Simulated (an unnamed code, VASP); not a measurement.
## Nb2PdSe4: VASP beside the unnamed code

```
Nb Pd Se
1.0
     3.54880    0.00000    0.00000
    -1.77440    3.07335    0.00000
     0.00000    0.00000   13.87966
Nb Pd Se
2 1 4
Direct
  0.00000 0.00000 0.23921
  0.00000 0.00000 0.76079
  0.00000 0.00000 0.00000
  0.33333 0.66667 0.12326
  0.33333 0.66667 0.35895
  0.66667 0.33333 0.64105
  0.66667 0.33333 0.87674
```

Alike in both runs: task single point; functional PBE; k mesh 6 × 6 × 2; occupations gaussian, width 0.1 eV; collinear spin.

|  | VASP | unnamed code |
| --- | --- | --- |
| version | VASP 6.6.1 | unnamed code |
| potentials or method | VASP PAW PBE potentials, release 64 (Nb_sv, Pd, Se) | scalar-relativistic, plane waves, PAW |
| plane-wave cutoff (eV) | 520 | 420 |
| valence electrons in the cell | 60 | 108 |

```csv
,VASP,unnamed code,unnamed code less VASP
gap on the k mesh at the Fermi level (eV),none,none,-
pressure (GPa),0.0,0.0,+0.03
"traceless stress, the component that is largest in VASP (GPa)",-0.22,-0.23,-0.008
rms of the force components (eV/Å),0.030,0.031,+0.0011
net moment per atom (μB),0.00,0.00,0.000
```

Atom by atom the forces differ by 0.002 eV/Å (rms over components). A gap of «none» marks a metal or a gap that the smearing closes. With one functional, cell and mesh, what is left measures potentials, basis and numerics. VASP's potentials hold 60 valence electrons a cell and the unnamed code's 108, so a difference there can come from the potentials and not from the codes. The unnamed code's warnings: seeded moment not kept.

How long it took:

|  | VASP | unnamed code |
| --- | --- | --- |
| wall time | not given | 17 s |
| run on | 1 core | 1 thread |
| processor | Intel Xeon 8259CL | Intel Xeon 6975P-C (Granite Rapids) |
| launch command | `mpirun -np 1 vasp_std > vasp.out` | `dft run input.yaml --threads 1 --pin off --max-ram 2560MiB --backend cpu --events-out ev --progress --plain --runs-dir out` |

Each time is that of a single run on a host shared with other jobs, which can slow it. A time includes anything else that the run computed. The unnamed code was a development build. These times show the scale of the cost.
